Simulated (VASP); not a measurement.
# TiC (Fm-3m) in VASP: single point with PBE

Aim: the single point of TiC with PBE.

Program: VASP 6.6.1. These are calculated values, not measurements. Logs are shortened: lines on timing, memory, paths and dates and some standing lists are left out, and cuts for length are marked.

## Step 1: The cell of the first run

The structure is cubic, space group Fm-3m (No. 225). The conventional cell has a = 4.319 Å, b = 4.319 Å, c = 4.319 Å, α = 90.00°, β = 90.00°, γ = 90.00°. Within 2.9 Å of Ti (site symmetry m-3m) lie 6 C at 2.16 Å. Within 2.9 Å of C (site symmetry m-3m) lie 6 Ti at 2.16 Å.

## Step 2: Single point, PBE

INCAR

```
SYSTEM = TiC
  PREC = Accurate
  ENCUT = 600
  EDIFF = 1E-6
  ISMEAR = -1
  SIGMA = 0.15
  LREAL = .FALSE.
  LASPH = .TRUE.
  NELM = 120
  ALGO = Normal
  ISIF = 2
  LWAVE = .FALSE.
  LCHARG = .TRUE.
  GGA = PE
  LELF = .TRUE.
  LVHAR = .TRUE.
  NBANDS = 15
  GGA_COMPAT = .FALSE.
```

KPOINTS

```
regular mesh
0
G
  13 13 13
  0 0 0
```

POSCAR

```
TiC
1.0
    0.0000000000      2.1593000000      2.1593000000
    2.1593000000      0.0000000000      2.1593000000
    2.1593000000      2.1593000000      0.0000000000
Ti C
1 1
Direct
    0.0000000000      0.0000000000      0.0000000000
    0.5000000000      0.5000000000      0.5000000000
```

Potentials or basis: VASP PAW PBE potentials, release 64 (Ti_sv, C).

Command:

```console
$ cat potpaw_PBE.64/Ti_sv/POTCAR potpaw_PBE.64/C/POTCAR > POTCAR
$ mpirun -np 1 vasp_std > vasp.out
```

OUTCAR:

```text
SYSTEM = TiC
   PREC = Accurate
   ENCUT = 600
   EDIFF = 1E-6
   ISMEAR = -1
   LREAL = .FALSE.
   LASPH = .TRUE.
   NELM = 120
   ISIF = 2
   GGA = PE

 ion  position               nearest neighbor table
   1  0.000  0.000  0.000-   2 2.16   2 2.16   2 2.16   2 2.16   2 2.16   2 2.16
   2  0.500  0.500  0.500-   1 2.16   1 2.16   1 2.16   1 2.16   1 2.16   1 2.16

  LATTYP: Found a face centered cubic cell.
 ALAT       =     4.3186000000

  Lattice vectors:

 A1 = (   0.0000000000,   2.1593000000,   2.1593000000)
 A2 = (   2.1593000000,   0.0000000000,   2.1593000000)
 A3 = (   2.1593000000,   2.1593000000,   0.0000000000)

Analysis of symmetry for initial positions (statically):
=====================================================================
 Subroutine PRICEL returns:
 Original cell was already a primitive cell.

 Routine SETGRP: Setting up the symmetry group for a
 face centered cubic supercell.

 Subroutine GETGRP returns: Found 48 space group operations
 (whereof 48 operations were pure point group operations)
 out of a pool of 48 trial point group operations.

The static configuration has the point symmetry O_h .

Analysis of symmetry for dynamics (positions and initial velocities):
=====================================================================
 Subroutine PRICEL returns:
 Original cell was already a primitive cell.

 Routine SETGRP: Setting up the symmetry group for a
 face centered cubic supercell.

 Subroutine GETGRP returns: Found 48 space group operations
 (whereof 48 operations were pure point group operations)
 out of a pool of 48 trial point group operations.

The dynamic configuration has the point symmetry O_h .

 Subroutine INISYM returns: Found 48 space group operations
 (whereof 48 operations are pure point group operations),
 and found     1 'primitive' translations

----------------------------------------------------------------------------------------

                                     Primitive cell

  volume of cell :      20.1358

  direct lattice vectors                    reciprocal lattice vectors
     0.000000000  2.159300000  2.159300000    -0.231556523  0.231556523  0.231556523
     2.159300000  0.000000000  2.159300000     0.231556523 -0.231556523  0.231556523
     2.159300000  2.159300000  0.000000000     0.231556523  0.231556523 -0.231556523

  length of vectors
     3.053711345  3.053711345  3.053711345     0.401067663  0.401067663  0.401067663

  position of ions in fractional coordinates (direct lattice)
[... 83 lines left out ...]
   IBRION =     -1    ionic relax: 0-MD 1-quasi-New 2-CG
   NFREE  =      0    steps in history (QN), initial steepest desc. (CG)
   ISIF   =      2    stress and relaxation
   ISYM   =      2    0-nonsym 1-usesym 2-fastsym
   POTIM  = 0.5000    time-step for ionic-motion
   TEBEG  =    0.0;   TEEND  =   0.0 temperature during run
   PSTRESS=    0.0 pullay stress
   NELECT =      16.0000    total number of electrons
   NUPDOWN=      -1.0000    fix difference up-down
   EMIN   =  10.00;   EMAX   =-10.00  energy-range for DOS
   EFERMI =   0.00;   METHOD = LEGACY
   ISMEAR =    -1;   SIGMA  =   0.15  broadening in eV -4-tet -1-fermi 0-gaus
   EFERMI_NEDOS =   21; number of points for ismear=-14 and -15
   IALGO  =     38    algorithm
   IMIX   =      4    mixing-type and parameters
     AMIX     =   0.40;   BMIX     =  1.00
     AMIX_MAG =   1.60;   BMIX_MAG =  1.00
  volume/ion in A,a.u.               =      10.07        67.94
  Fermi-wavevector in a.u.,A,eV,Ry     =   1.516323  2.865436 31.283015  2.299237
  Thomas-Fermi vector in A             =   2.625728
   LORBIT       =      0    0 simple, 1 ext, 2 COOP (PROOUT), +10 PAW based schemes
   GGA     = PE    functional components
   LHFCALC =     F    Hartree Fock is set to
   AEXX    =    0.0000 exact exchange contribution
   IVDW    =     0    specifies the selected vdW correction
   LEPSILON=     F    determine dielectric tensor
   LRPA    =     F    only Hartree local field effects (RPA)
 non-spin polarized calculation
  energy-cutoff  :      600.00
  volume of cell :       20.14
 maximum number of plane-waves:       686
   NGX = 13   NGY = 13   NGZ = 13

 number of electron      16.0000002 magnetization

 Free energy of the ion-electron system (eV)
  ---------------------------------------------------
  ext. energy  EPLUGINS =         0.00000000
  ---------------------------------------------------
  free energy    TOTEN  =       -18.71940786 eV

  energy without entropy =      -18.69495595  energy(sigma->0) =      -18.70718190

 E-fermi :   9.5106     XC(G=0): -12.7440

 val. band max:        9.4597605976   @ k =   0.4615   0.4615   0.0000
 cond. band min:       9.5623181603   @ k =   0.3846   0.3077   0.0000
 fundamental gap:      0.1025575627
 Fermi energy:         9.5105760418

 k-point     1 :       0.0000    0.0000    0.0000
  band No.  band energies     occupation
      1     -47.0430      2.00000
      2     -23.0631      2.00000
      3     -23.0631      2.00000
      4     -23.0631      2.00000
      5      -2.9223      2.00000
      6      10.2157      0.01802
      7      10.2157      0.01802
      8      10.2157      0.01802
      9      11.2034      0.00003
     10      11.2034      0.00003
     11      11.2034      0.00003
     12      11.2510      0.00002
     13      11.2510      0.00002
     14      20.1297      0.00000
[... 401 lines left out ...]
      2     -23.5059      2.00000
      3     -23.1680      2.00000
      4     -23.1421      2.00000
      5       0.0238      2.00000
      6       4.6100      2.00000
      7       6.6254      2.00000
      8       7.1745      2.00000
      9      11.5373      0.00000
     10      12.5764      0.00000
     11      13.4341      0.00000
     12      16.1181      0.00000
     13      16.8734      0.00000
     14      20.0633      0.00000
     15      24.3863      0.00000

 [... further k-points ...]
[... 5 lines left out ...]
  --------------------------------------------------------------------------------------
  -------------------------------------------------------------------------------------
  Total        0.3396382      0.3396382      0.3396382      0.0000000     -0.0000000      0.0000000
  in kB       27.0245330     27.0245330     27.0245330      0.0000000     -0.0000000      0.0000000
  external PRESSURE =      27.0245330 kB  Pullay stress =       0.0000000 kB

 VOLUME and BASIS-vectors are now :
 -----------------------------------------------------------------------------
  energy-cutoff  :      600.00
  volume of cell :       20.14
      direct lattice vectors                 reciprocal lattice vectors
     0.000000000  2.159300000  2.159300000    -0.231556523  0.231556523  0.231556523
     2.159300000  0.000000000  2.159300000     0.231556523 -0.231556523  0.231556523
     2.159300000  2.159300000  0.000000000     0.231556523  0.231556523 -0.231556523

 POSITION                                       TOTAL-FORCE (eV/Angst)
 -----------------------------------------------------------------------------------
      0.00000      0.00000      0.00000         0.000000     -0.000000     -0.000000
      2.15930      2.15930      2.15930        -0.000000      0.000000      0.000000
 -----------------------------------------------------------------------------------
    total drift:                                0.000000     -0.000000     -0.000000

  FREE ENERGIE OF THE ION-ELECTRON SYSTEM (eV)
  ---------------------------------------------------
  free  energy   TOTEN  =       -18.7194078582 eV

  energy  without entropy=      -18.6949559485  energy(sigma->0) =      -18.70718190
```

OSZICAR:

```text
N       E                     dE             d eps       ncg     rms          rms(c)
DAV:   1     0.125659545999E+03    0.12566E+03   -0.87409E+03  2528   0.142E+03
DAV:   2    -0.159382712765E+02   -0.14160E+03   -0.13190E+03  2737   0.350E+02
DAV:   3    -0.239932180994E+02   -0.80549E+01   -0.79193E+01  3279   0.805E+01
DAV:   4    -0.242900296217E+02   -0.29681E+00   -0.29659E+00  3183   0.139E+01
DAV:   5    -0.242971826214E+02   -0.71530E-02   -0.71523E-02  3325   0.186E+00    0.184E+01
DAV:   6    -0.193218443333E+02    0.49753E+01   -0.11741E+01  3595   0.564E+01    0.687E+00
DAV:   7    -0.187526636816E+02    0.56918E+00   -0.21266E+00  2931   0.206E+01    0.497E+00
DAV:   8    -0.187290805178E+02    0.23583E-01   -0.10587E-01  2758   0.351E+00    0.338E+00
DAV:   9    -0.187226665185E+02    0.64140E-02   -0.92838E-02  3400   0.417E+00    0.740E-01
DAV:  10    -0.187214616278E+02    0.12049E-02   -0.11484E-02  3338   0.137E+00    0.643E-01
DAV:  11    -0.187195371606E+02    0.19245E-02   -0.28253E-03  2842   0.756E-01    0.178E-01
DAV:  12    -0.187194191760E+02    0.11798E-03   -0.28973E-04  3411   0.214E-01    0.413E-02
DAV:  13    -0.187194075535E+02    0.11622E-04   -0.43788E-05  2821   0.606E-02    0.600E-03
DAV:  14    -0.187194078582E+02   -0.30465E-06   -0.10036E-06  2321   0.949E-03
   1 F= -.18719408E+02 E0= -.18707182E+02  d E =-.244519E-01
```

Wall time 20 s (1 thread of Intel Xeon 8481C, shared host); peak memory 0.16 GiB.

What came out:

```
Free energy            : -18.7194 eV
Pressure               : 2.7 GPa
Band gap on the k mesh : zero (bands 8 and 9 overlap by 1.08 eV)
```

The gap in the log of VASP goes by the Fermi energy; the results here count the filled bands.